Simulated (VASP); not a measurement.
# GaWS2N (an interface model) in VASP: single point with PBEsol+D3(BJ)

Aim: the single point of GaWS2N (an interface model) with PBEsol+D3(BJ).

Program: VASP 6.6.1. These are calculated values, not measurements. Logs are shortened: lines on timing, memory, paths and dates and some standing lists are left out, and cuts for length are marked.

**1. The cell of the first run**

The cell holds layers of an interface, 5 atoms: a = 3.151 Å, b = 3.151 Å, c = 21.340 Å, α = 90.00°, β = 90.00°, γ = 120.00°.

**2. Single point, PBEsol+D3(BJ)**

The input, INCAR:

```
PREC = Accurate
ENCUT = 520
EDIFF = 1E-6
ISMEAR = 0
SIGMA = 0.04
LREAL = False
LASPH = True
NELM = 120
ALGO = Normal
ISIF = 2
LWAVE = False
LCHARG = True
LDIPOL = True
IDIPOL = 3
DIPOL = 0.5 0.5 0.514
GGA = PS
IVDW = 12
LELF = True
LVHAR = True
LVACPOTAV = True
NBANDS = 30
GGA_COMPAT = False
NELMDL = -8
```

The input, KPOINTS:

```
Automatic mesh
0
Gamma
  12 12 1
```

The input, POSCAR:

```
GaWS2N
1.0
    3.1512732020      0.0000000000      0.0000000000
   -1.5756366010      2.7290826472      0.0000000000
    0.0000000000      0.0000000000     21.3400000000
S W Ga N
2 1 1 1
Direct
    0.6666666667      0.3333333333      0.3567153044
    0.6666666667      0.3333333333      0.5030965578
    0.3333333333      0.6666666667      0.4299499743
    0.3333333333      0.6666666667      0.6404832523
    0.0000000000      0.0000000000      0.6419198598
```

Potentials or basis: VASP PAW PBE potentials, release 64 (S, W_sv, Ga_d, N).

Run with:

```bash
$ cat potpaw_PBE.64/S/POTCAR potpaw_PBE.64/W_sv/POTCAR potpaw_PBE.64/Ga_d/POTCAR potpaw_PBE.64/N/POTCAR > POTCAR
$ mpirun -np 1 vasp_std > vasp.out
```

OUTCAR:

```text
PREC = Accurate
   ENCUT = 520
   EDIFF = 1E-6
   ISMEAR = 0
   LREAL = False
   LASPH = True
   NELM = 120
   ISIF = 2
   GGA = PS
   IVDW = 12
   NELMDL = -8
 IVDW          = 12

 ion  position               nearest neighbor table
   1  0.667  0.333  0.357-   3 2.40   3 2.40   3 2.40
   2  0.667  0.333  0.503-   3 2.40   3 2.40   3 2.40
   3  0.333  0.667  0.430-   2 2.40   2 2.40   2 2.40   1 2.40   1 2.40   1 2.40
   4  0.333  0.667  0.640-   5 1.82   5 1.82   5 1.82
   5  0.000  0.000  0.642-   4 1.82   4 1.82   4 1.82

  LATTYP: Found a hexagonal cell.
 ALAT       =     3.1512732020
 C/A-ratio  =     6.7718660465

  Lattice vectors:

 A1 = (   3.1512732020,   0.0000000000,   0.0000000000)
 A2 = (  -1.5756366010,   2.7290826472,   0.0000000000)
 A3 = (   0.0000000000,   0.0000000000,  21.3400000000)

Analysis of symmetry for initial positions (statically):
=====================================================================
 Subroutine PRICEL returns:
 Original cell was already a primitive cell.

 Routine SETGRP: Setting up the symmetry group for a
 hexagonal supercell.

 Subroutine GETGRP returns: Found  6 space group operations
 (whereof  6 operations were pure point group operations)
 out of a pool of 24 trial point group operations.

The static configuration has the point symmetry C_3v.

Analysis of symmetry for dynamics (positions and initial velocities):
=====================================================================
 Subroutine PRICEL returns:
 Original cell was already a primitive cell.

 Routine SETGRP: Setting up the symmetry group for a
 hexagonal supercell.

 Subroutine GETGRP returns: Found  6 space group operations
 (whereof  6 operations were pure point group operations)
 out of a pool of 24 trial point group operations.

The dynamic configuration has the point symmetry C_3v.

 Subroutine INISYM returns: Found  6 space group operations
 (whereof  6 operations are pure point group operations),
 and found     1 'primitive' translations

----------------------------------------------------------------------------------------

                                     Primitive cell

  volume of cell :     183.5258

  direct lattice vectors                    reciprocal lattice vectors
     3.151273202  0.000000000  0.000000000     0.317332055  0.183211747  0.000000000
    -1.575636601  2.729082647  0.000000000     0.000000000  0.366423494  0.000000000
     0.000000000  0.000000000 21.340000000     0.000000000  0.000000000  0.046860356

  length of vectors
     3.151273202  3.151273202 21.340000000     0.366423494  0.366423494  0.046860356

[... 90 lines left out ...]
   PSTRESS=    0.0 pullay stress
   NELECT =      44.0000    total number of electrons
   NUPDOWN=      -1.0000    fix difference up-down
   EMIN   =  10.00;   EMAX   =-10.00  energy-range for DOS
   EFERMI =   0.00;   METHOD = LEGACY
   ISMEAR =     0;   SIGMA  =   0.04  broadening in eV -4-tet -1-fermi 0-gaus
   EFERMI_NEDOS =   21; number of points for ismear=-14 and -15
   IALGO  =     38    algorithm
   IMIX   =      4    mixing-type and parameters
     AMIX     =   0.40;   BMIX     =  1.00
     AMIX_MAG =   1.60;   BMIX_MAG =  1.00
  volume/ion in A,a.u.               =      36.71       247.70
  Fermi-wavevector in a.u.,A,eV,Ry     =   1.017013  1.921877 14.072727  1.034316
  Thomas-Fermi vector in A             =   2.150390
   LORBIT       =      0    0 simple, 1 ext, 2 COOP (PROOUT), +10 PAW based schemes
   GGA     = PS    functional components
   LHFCALC =     F    Hartree Fock is set to
   AEXX    =    0.0000 exact exchange contribution
   IVDW    =    12    specifies the selected vdW correction
   LEPSILON=     F    determine dielectric tensor
   LRPA    =     F    only Hartree local field effects (RPA)
 non-spin polarized calculation
 Gauss-broadening in eV      SIGMA  =   0.04
  energy-cutoff  :      520.00
  volume of cell :      183.53
 maximum number of plane-waves:      4986
 NGX is ok and might be reduce to    24
   NGX = 11   NGY = 11   NGZ = 79

 dipolmoment           0.000000      0.000000      0.007788 electrons x Angstroem

 number of electron      44.0000003 magnetization

 dipolmoment           0.000000      0.000000     -0.006823 electrons x Angstroem

 Free energy of the ion-electron system (eV)
  ---------------------------------------------------
  ext. energy  EPLUGINS =         0.00000000
  ---------------------------------------------------
  free energy    TOTEN  =       -37.52378081 eV

  energy without entropy =      -37.52378081  energy(sigma->0) =      -37.52378081

 E-fermi :  -0.4248     XC(G=0):  -5.2483

 val. band max:       -0.5940950074   @ k =   0.3333   0.3333   0.0000
 cond. band min:       1.1271855223   @ k =   0.3333   0.3333   0.0000
 fundamental gap:      1.7212805297
 Fermi energy:        -0.4248032987

 k-point     1 :       0.0000    0.0000    0.0000
  band No.  band energies     occupation
      1     -74.6752      2.00000
      2     -38.9541      2.00000
      3     -38.7642      2.00000
      4     -38.7642      2.00000
      5     -16.2005      2.00000
      6     -15.6790      2.00000
[... 616 lines left out ...]
     29       6.3956      0.00000
     30       7.2592      0.00000

------------------------ aborting loop because EDIFF is reached ----------------------------------------

 Edisp (eV)   -1.18448

 E8    (eV) :    -0.7852

  FORCE on cell =-STRESS in cart. coord.  units (eV):
  Direction    XX          YY          ZZ          XY          YZ          ZX
  --------------------------------------------------------------------------------------
  -------------------------------------------------------------------------------------
  Total       0.00947     0.00947     0.00120    -0.00000     0.00000     0.00000
  in kB       0.08266     0.08266     0.01046    -0.00000     0.00000     0.00000
  external pressure =        0.06 kB  Pullay stress =        0.00 kB

 VOLUME and BASIS-vectors are now :
 -----------------------------------------------------------------------------
  energy-cutoff  :      520.00
  volume of cell :      183.53
      direct lattice vectors                 reciprocal lattice vectors
     3.151273202  0.000000000  0.000000000     0.317332055  0.183211747  0.000000000
    -1.575636601  2.729082647  0.000000000     0.000000000  0.366423494  0.000000000
     0.000000000  0.000000000 21.340000000     0.000000000  0.000000000  0.046860356

 POSITION                                       TOTAL-FORCE (eV/Angst)
 -----------------------------------------------------------------------------------
      1.57564      0.90969      7.61230        -0.000000     -0.000000     -0.014739
      1.57564      0.90969     10.73608        -0.000000     -0.000000      0.014707
     -0.00000      1.81939      9.17513        -0.000000     -0.000000     -0.002522
     -0.00000      1.81939     13.66791        -0.000000      0.000000      0.007009
      0.00000      0.00000     13.69857         0.000000     -0.000000     -0.004454
 -----------------------------------------------------------------------------------
    total drift:                               -0.000004      0.000004     -0.000208

  FREE ENERGIE OF THE ION-ELECTRON SYSTEM (eV)
  ---------------------------------------------------
  free  energy   TOTEN  =       -38.7082571163 eV

  energy  without entropy=      -38.7082571163  energy(sigma->0) =      -38.70825712

 vacuum level on the upper side and lower side of the slab         4.813         4.956
```

stdout:

```text
POSCAR found type information on POSCAR S W GaN
 POSCAR found :  4 types and       5 ions
 scaLAPACK will be used
 -----------------------------------------------------------------------------
|                                                                             |
[... 23 lines left out ...]
|     field-free region was found. Please increase the size of  your cell     |
|     in the dimension of the dipole correction to obtain accurate            |
|     workfunction values.                                                    |
|                                                                             |
 -----------------------------------------------------------------------------
```

Run time: 3.8 min. Hardware: 1 thread of Intel Xeon 8481C, shared host; peak memory 0.37 GiB.

Results:

```yaml
Free_energy: -38.7083 eV
Largest_force: 0.015 eV/Å
Band_gap_on_the_k_mesh: 1.72 eV
Dispersion_energy_per_atom: -0.237 eV
```

Forces in eV/Å, atoms in the order of the input:
```
S    0.000  0.000 -0.015
S    0.000  0.000  0.015
W    0.000  0.000 -0.003
Ga   0.000  0.000  0.007
N    0.000  0.000 -0.004
```

Caveat: the PAW data sets were made with another functional, which shifts forces and pressure a little; spin-orbit coupling is left out, which moves the levels of the heavy elements.
